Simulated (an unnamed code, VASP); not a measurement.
Bi in VASP and in the unnamed code

File INCAR:

```
SYSTEM = Bi
  PREC = Accurate
  ENCUT = 520
  EDIFF = 1E-6
  ISMEAR = 0
  SIGMA = 0.15
  LREAL = .FALSE.
  LASPH = .TRUE.
  NELM = 100
  ALGO = Fast
  ISIF = 2
  LWAVE = .FALSE.
  LCHARG = .FALSE.
  GGA = PE
  NBANDS = 22
```

KPOINTS

```
regular mesh
0
G
  12 12 12
  0 0 0
```

POSCAR

```
Bi
1.0
    2.2019214013      1.2712799138      4.2133912442
   -2.2019214013      1.2712799138      4.2133912442
    0.0000000000     -2.5425598276      4.2133912442
Bi
2
Direct
    0.2338900000      0.2338900000      0.2338900000
    0.7661100000      0.7661100000      0.7661100000
```

Input for the unnamed code:

```yaml
crystal:
  lattice:
    - [2.2019214013, 1.2712799138, 4.2133912442]
    - [-2.2019214013, 1.2712799138, 4.2133912442]
    - [0.0, -2.5425598276, 4.2133912442]
  atoms:
    - { symbol: Bi, position: [0.23389, 0.23389, 0.23389] }
    - { symbol: Bi, position: [0.76611, 0.76611, 0.76611] }
basis:
  ecutwfc: 420
kpoints:
  mp_grid: { grid: [12, 12, 12] }
hamiltonian:
  xc: pbe
scf:
  occupations: { method: gaussian, width: 0.15 }
output:
  forces: true
  stress: true
  eigenvalues: true
```

Alike in both runs: task single point; functional PBE; k mesh 12 × 12 × 12; occupations gaussian, width 0.15 eV; no spin polarisation.

|  | VASP | unnamed code |
| --- | --- | --- |
| version | VASP 6.6.1 | unnamed code |
| potentials or method | VASP PAW PBE potentials, release 64 (Bi_d) | scalar-relativistic, plane waves, PAW |
| plane-wave cutoff (eV) | 520 | 420 |
| valence electrons in the cell | 30 | 30 |

The unnamed code gave:

- gap on the k mesh at the Fermi level (eV): none
- pressure (GPa): 2.2
- traceless stress, the component that is largest in VASP (GPa): -1.40
- rms of the force components (eV/Å): 0.027

Problem. Which values does VASP return?

Solution. gap on the k mesh at the Fermi level (eV): none; pressure (GPa): 2.2; traceless stress, the component that is largest in VASP (GPa): -1.40; rms of the force components (eV/Å): 0.031.

Atom by atom the forces differ by 0.004 eV/Å (rms over components). A gap of «none» marks a metal or a gap that the smearing closes. With one functional, cell and mesh, what is left measures potentials, basis and numerics.

Neither program's run includes spin-orbit coupling.

Run times:

- unnamed code: 10 s of wall time on 1 thread of an Arm Neoverse V2, started by `dft run input.yaml --threads 1 --pin off --max-ram 2560MiB --backend cpu --events-out ev --progress --plain --runs-dir out`.

Each time is that of a single run on a shared host, so it is rough. A run may also have computed things that aren't shown. The unnamed code was a development build. These times show the scale of the cost.
